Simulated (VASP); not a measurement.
# Si3N2 (Pm-3m) in VASP: notebook

Runs on Si3N2. Level: PBE. Tasks: single point.

Everything below comes from runs of VASP 6.6.1. Logs are shortened: lines on timing, memory, paths and dates and some standing lists are left out, and cuts for length are marked.

### 1 The cell of the first run

Symmetry: Pm-3m, No. 221, cubic system. The conventional cell has a = 4.050 Å, b = 4.050 Å, c = 4.050 Å, α = 90.00°, β = 90.00°, γ = 90.00°. Within 2.7 Å of Si (site symmetry 4/mmm) lie 2 N at 2.02 Å. N (site symmetry m-3m) has 6 Si at 2.02 Å within 2.7 Å. Within 3.8 Å of N (site symmetry m-3m) lie 12 Si at 2.86 Å and 8 N at 3.51 Å.

The cell was generated, and may not be a known phase.

### 2 Single point, PBE

File INCAR:

```
SYSTEM = Si3N2
PREC = Accurate ; ENCUT = 600
EDIFF = 1E-6 ; ISMEAR = 0
SIGMA = 0.1 ; LREAL = .FALSE.
LASPH = .TRUE. ; NELM = 120
ALGO = Normal ; ISIF = 2
LWAVE = .FALSE. ; LCHARG = .TRUE.
GGA = PE ; LELF = .TRUE.
LVHAR = .TRUE. ; NBANDS = 19
GGA_COMPAT = .FALSE.
```

File KPOINTS:

```
Automatic mesh
0
G
  4 4 4
  0 0 0
```

File POSCAR:

```
Si3N2
1.0
    4.0498194023      0.0000000000      0.0000000000
    0.0000000000      4.0498194023      0.0000000000
    0.0000000000      0.0000000000      4.0498194023
Si N
3 2
Direct
    0.5000000000      0.0000000000      0.0000000000
    0.0000000000      0.5000000000      0.0000000000
    0.0000000000      0.0000000000      0.5000000000
    0.0000000000      0.0000000000      0.0000000000
    0.5000000000      0.5000000000      0.5000000000
```

Potentials or basis: VASP PAW PBE potentials, release 64 (Si, N).

Started as:

```sh
$ cat potpaw_PBE.64/Si/POTCAR potpaw_PBE.64/N/POTCAR > POTCAR
$ mpirun -np 1 vasp_std > vasp.out
```

OUTCAR:

```text
SYSTEM = Si3N2
   PREC = Accurate
   ENCUT = 600
   EDIFF = 1E-6
   ISMEAR = 0
   LREAL = .FALSE.
   LASPH = .TRUE.
   NELM = 120
   ISIF = 2
   GGA = PE

 ion  position               nearest neighbor table
   1  0.500  0.000  0.000-   4 2.02   4 2.02   2 2.86   3 2.86   2 2.86   2 2.86   3 2.86   3 2.86
                             3 2.86   2 2.86
   2  0.000  0.500  0.000-   4 2.02   4 2.02   1 2.86   3 2.86   1 2.86   3 2.86   3 2.86   3 2.86
                             1 2.86   1 2.86
   3  0.000  0.000  0.500-   4 2.02   4 2.02   1 2.86   1 2.86   2 2.86   2 2.86   2 2.86   2 2.86
                             1 2.86   1 2.86
   4  0.000  0.000  0.000-   1 2.02   2 2.02   3 2.02   3 2.02   2 2.02   1 2.02
   5  0.500  0.500  0.500-

  LATTYP: Found a simple cubic cell.
 ALAT       =     4.0498194023

  Lattice vectors:

 A1 = (   4.0498194023,   0.0000000000,   0.0000000000)
 A2 = (   0.0000000000,   4.0498194023,   0.0000000000)
 A3 = (   0.0000000000,   0.0000000000,   4.0498194023)

Analysis of symmetry for initial positions (statically):
=====================================================================
 Subroutine PRICEL returns:
 Original cell was already a primitive cell.

 Routine SETGRP: Setting up the symmetry group for a
 simple cubic supercell.

 Subroutine GETGRP returns: Found 48 space group operations
 (whereof 48 operations were pure point group operations)
 out of a pool of 48 trial point group operations.

The static configuration has the point symmetry O_h .

Analysis of symmetry for dynamics (positions and initial velocities):
=====================================================================
 Subroutine PRICEL returns:
 Original cell was already a primitive cell.

 Routine SETGRP: Setting up the symmetry group for a
 simple cubic supercell.

 Subroutine GETGRP returns: Found 48 space group operations
 (whereof 48 operations were pure point group operations)
 out of a pool of 48 trial point group operations.

The dynamic configuration has the point symmetry O_h .

 Subroutine INISYM returns: Found 48 space group operations
 (whereof 48 operations are pure point group operations),
 and found     1 'primitive' translations

----------------------------------------------------------------------------------------

                                     Primitive cell

  volume of cell :      66.4212

  direct lattice vectors                    reciprocal lattice vectors
     4.049819402  0.000000000  0.000000000     0.246924591  0.000000000  0.000000000
     0.000000000  4.049819402  0.000000000     0.000000000  0.246924591  0.000000000
     0.000000000  0.000000000  4.049819402     0.000000000  0.000000000  0.246924591

  length of vectors
     4.049819402  4.049819402  4.049819402     0.246924591  0.246924591  0.246924591

  position of ions in fractional coordinates (direct lattice)
     0.500000000  0.000000000  0.000000000
     0.000000000  0.500000000  0.000000000
     0.000000000  0.000000000  0.500000000
     0.000000000  0.000000000  0.000000000
     0.500000000  0.500000000  0.500000000

  ion indices of the primitive-cell ions
   primitive index   ion index
                 1           1
                 2           2
                 3           3
                 4           4
                 5           5

----------------------------------------------------------------------------------------

 KPOINTS: Automatic mesh

Automatic generation of k-mesh.
 Grid dimensions read from file:
 generate k-points for:    4    4    4

 Generating k-lattice:

  Cartesian coordinates                     Fractional coordinates (reciprocal lattice)
     0.061731148  0.000000000  0.000000000     0.250000000  0.000000000  0.000000000
     0.000000000  0.061731148  0.000000000     0.000000000  0.250000000  0.000000000
     0.000000000  0.000000000  0.061731148     0.000000000  0.000000000  0.250000000

  Length of vectors
     0.061731148  0.061731148  0.061731148

  Shift w.r.t. Gamma in fractional coordinates (k-lattice)
     0.000000000  0.000000000  0.000000000

 Subroutine IBZKPT returns following result:
 ===========================================

 Found     10 irreducible k-points:

 Following reciprocal coordinates:
            Coordinates               Weight
  0.000000  0.000000  0.000000      1.000000
  0.250000  0.000000  0.000000      6.000000
  0.500000  0.000000  0.000000      3.000000
  0.250000  0.250000  0.000000     12.000000
  0.500000  0.250000  0.000000     12.000000
  0.500000  0.500000  0.000000      3.000000
  0.250000  0.250000  0.250000      8.000000
  0.500000  0.250000  0.250000     12.000000
  0.500000  0.500000  0.250000      6.000000
  0.500000  0.500000  0.500000      1.000000
   k-points           NKPTS =     10   k-points in BZ     NKDIM =     10   number of bands    NBANDS=     19
   number of dos      NEDOS =    301   number of ions     NIONS =      5
   total plane-waves  NPLWV =  32768
   dimension x,y,z NGX =    32 NGY =   32 NGZ =   32
   dimension x,y,z NGXF=    64 NGYF=   64 NGZF=   64
   ions per type =               3   2
   NGX,Y,Z   is equivalent  to a cutoff of  13.14, 13.14, 13.14 a.u.
   NGXF,Y,Z  is equivalent  to a cutoff of  26.27, 26.27, 26.27 a.u.
 SYSTEM =  Si3N2
   PREC   = accura    normal or accurate (medium, high low for compatibility)
   ISTART =      0    job   : 0-new  1-cont  2-samecut
   ICHARG =      2    charge: 1-file 2-atom 10-const
   ISPIN  =      1    spin polarized calculation?
   LNONCOLLINEAR =      F non collinear calculations
   LSORBIT =      F    spin-orbit coupling
   LASPH  =      T    aspherical Exc in radial PAW
   ENCUT  =  600.0 eV  44.10 Ry    6.64 a.u.   8.09  8.09  8.09*2*pi/ulx,y,z
   NELM   =    120;   NELMIN=  2; NELMDL= -5     # of ELM steps
   EDIFF  = 0.1E-05   stopping-criterion for ELM
   LREAL  =      F    real-space projection
   EDIFFG = 0.1E-04   stopping-criterion for IOM
   NSW    =      0    number of steps for IOM
   IBRION =     -1    ionic relax: 0-MD 1-quasi-New 2-CG
   NFREE  =      0    steps in history (QN), initial steepest desc. (CG)
   ISIF   =      2    stress and relaxation
   ISYM   =      2    0-nonsym 1-usesym 2-fastsym
   POTIM  = 0.5000    time-step for ionic-motion
   TEBEG  =    0.0;   TEEND  =   0.0 temperature during run
   PSTRESS=    0.0 pullay stress
   NELECT =      22.0000    total number of electrons
   NUPDOWN=      -1.0000    fix difference up-down
   EMIN   =  10.00;   EMAX   =-10.00  energy-range for DOS
   EFERMI =   0.00;   METHOD = LEGACY
   ISMEAR =     0;   SIGMA  =   0.10  broadening in eV -4-tet -1-fermi 0-gaus
   EFERMI_NEDOS =   21; number of points for ismear=-14 and -15
   IALGO  =     38    algorithm
   IMIX   =      4    mixing-type and parameters
     AMIX     =   0.40;   BMIX     =  1.00
     AMIX_MAG =   1.60;   BMIX_MAG =  1.00
  volume/ion in A,a.u.               =      13.28        89.65
  Fermi-wavevector in a.u.,A,eV,Ry     =   1.132696  2.140485 17.456281  1.283000
  Thomas-Fermi vector in A             =   2.269398
   LORBIT       =      0    0 simple, 1 ext, 2 COOP (PROOUT), +10 PAW based schemes
   GGA     = PE    functional components
   LHFCALC =     F    Hartree Fock is set to
   AEXX    =    0.0000 exact exchange contribution
   IVDW    =     0    specifies the selected vdW correction
   LEPSILON=     F    determine dielectric tensor
   LRPA    =     F    only Hartree local field effects (RPA)
 non-spin polarized calculation
 Gauss-broadening in eV      SIGMA  =   0.10
  energy-cutoff  :      600.00
  volume of cell :       66.42
 maximum number of plane-waves:      2272
   NGX = 17   NGY = 17   NGZ = 17

 number of electron      22.0000004 magnetization

 Free energy of the ion-electron system (eV)
  ---------------------------------------------------
  ext. energy  EPLUGINS =         0.00000000
  ---------------------------------------------------
  free energy    TOTEN  =       -25.42789929 eV

  energy without entropy =      -25.40757271  energy(sigma->0) =      -25.41773600

 E-fermi :   7.5408     XC(G=0): -10.8081

 val. band max:        7.4601480897   @ k =   0.5000   0.5000   0.0000
 cond. band min:       7.5444866132   @ k =   0.5000   0.5000   0.2500
 fundamental gap:      0.0843385234
 Fermi energy:         7.5408348108

 k-point     1 :       0.0000    0.0000    0.0000
  band No.  band energies     occupation
      1     -10.9341      2.00000
      2      -5.8163      2.00000
      3      -0.6012      2.00000
      4      -0.6012      2.00000
      5      -0.6012      2.00000
      6       1.6498      2.00000
[... 11 lines left out ...]
     18      12.6146      0.00000
     19      12.6146      0.00000

 k-point     2 :       0.2500    0.0000    0.0000
  band No.  band energies     occupation
      1     -10.7656      2.00000
      2      -5.9458      2.00000
      3      -1.7202      2.00000
      4      -0.4301      2.00000
      5      -0.4301      2.00000
      6       1.1031      2.00000
[... 11 lines left out ...]
     18      12.9849      0.00000
     19      15.3439      0.00000

 k-point     3 :       0.5000    0.0000    0.0000
  band No.  band energies     occupation
      1     -10.5746      2.00000
      2      -6.1499      2.00000
      3      -2.2681      2.00000
      4      -0.2348      2.00000
      5      -0.2348      2.00000
      6       0.5134      2.00000
[... 11 lines left out ...]
     18      11.5495      0.00000
     19      13.5100      0.00000

 k-point     4 :       0.2500    0.2500    0.0000
  band No.  band energies     occupation
      1     -10.6117      2.00000
      2      -5.9117      2.00000
      3      -2.0923      2.00000
      4      -1.6015      2.00000
      5      -0.2788      2.00000
      6       1.6762      2.00000
[... 99 lines left out ...]
     18      13.0547      0.00000
     19      14.3898      0.00000

 k-point     9 :       0.5000    0.5000    0.2500
  band No.  band energies     occupation
      1     -10.1710      2.00000
      2      -5.5533      2.00000
      3      -2.6999      2.00000
      4      -2.6999      2.00000
      5      -1.4716      2.00000
      6       2.8262      2.00000
[... 11 lines left out ...]
     18      12.8123      0.00000
     19      14.4969      0.00000

 k-point    10 :       0.5000    0.5000    0.5000
  band No.  band energies     occupation
      1     -10.0391      2.00000
      2      -5.4482      2.00000
      3      -2.3661      2.00000
      4      -2.3661      2.00000
      5      -2.3661      2.00000
      6       2.0263      2.00000
[... 11 lines left out ...]
     18      14.0591      0.00000
     19      15.1627      0.00000

------------------------ aborting loop because EDIFF is reached ----------------------------------------

  FORCE on cell =-STRESS in cart. coord.  units (eV):
  Direction    XX          YY          ZZ          XY          YZ          ZX
  --------------------------------------------------------------------------------------
  -------------------------------------------------------------------------------------
  Total        0.0063846      0.0063846      0.0063846     -0.0000000      0.0000000     -0.0000000
  in kB        0.1540048      0.1540048      0.1540048     -0.0000000      0.0000000     -0.0000000
  external PRESSURE =       0.1540048 kB  Pullay stress =       0.0000000 kB

 VOLUME and BASIS-vectors are now :
 -----------------------------------------------------------------------------
  energy-cutoff  :      600.00
  volume of cell :       66.42
      direct lattice vectors                 reciprocal lattice vectors
     4.049819402  0.000000000  0.000000000     0.246924591  0.000000000  0.000000000
     0.000000000  4.049819402  0.000000000     0.000000000  0.246924591  0.000000000
     0.000000000  0.000000000  4.049819402     0.000000000  0.000000000  0.246924591

 POSITION                                       TOTAL-FORCE (eV/Angst)
 -----------------------------------------------------------------------------------
      2.02491      0.00000      0.00000         0.000000      0.000000      0.000000
      0.00000      2.02491      0.00000         0.000000      0.000000      0.000000
      0.00000      0.00000      2.02491         0.000000      0.000000      0.000000
      0.00000      0.00000      0.00000         0.000000      0.000000      0.000000
      2.02491      2.02491      2.02491         0.000000      0.000000      0.000000
 -----------------------------------------------------------------------------------
    total drift:                                0.000000      0.000000     -0.000000

  FREE ENERGIE OF THE ION-ELECTRON SYSTEM (eV)
  ---------------------------------------------------
  free  energy   TOTEN  =       -25.4278992905 eV

  energy  without entropy=      -25.4075727083  energy(sigma->0) =      -25.41773600
```

Run time: 14 s. Hardware: 1 thread of Intel Xeon 8481C, shared host; peak memory 0.17 GiB.

What came out:

```yaml
Free_energy: -25.4279 eV
Pressure: 0.0 GPa
Band_gap_on_the_k_mesh: zero (bands 11 and 12 overlap by 0.86 eV)
```

Caveat: the k points lie up to 0.39 Å⁻¹ apart, too coarse for converged energies and pressures of a metal.

(Continued in part 2 of 2.)

The gap in the log of VASP goes by the Fermi energy; the results here count the filled bands.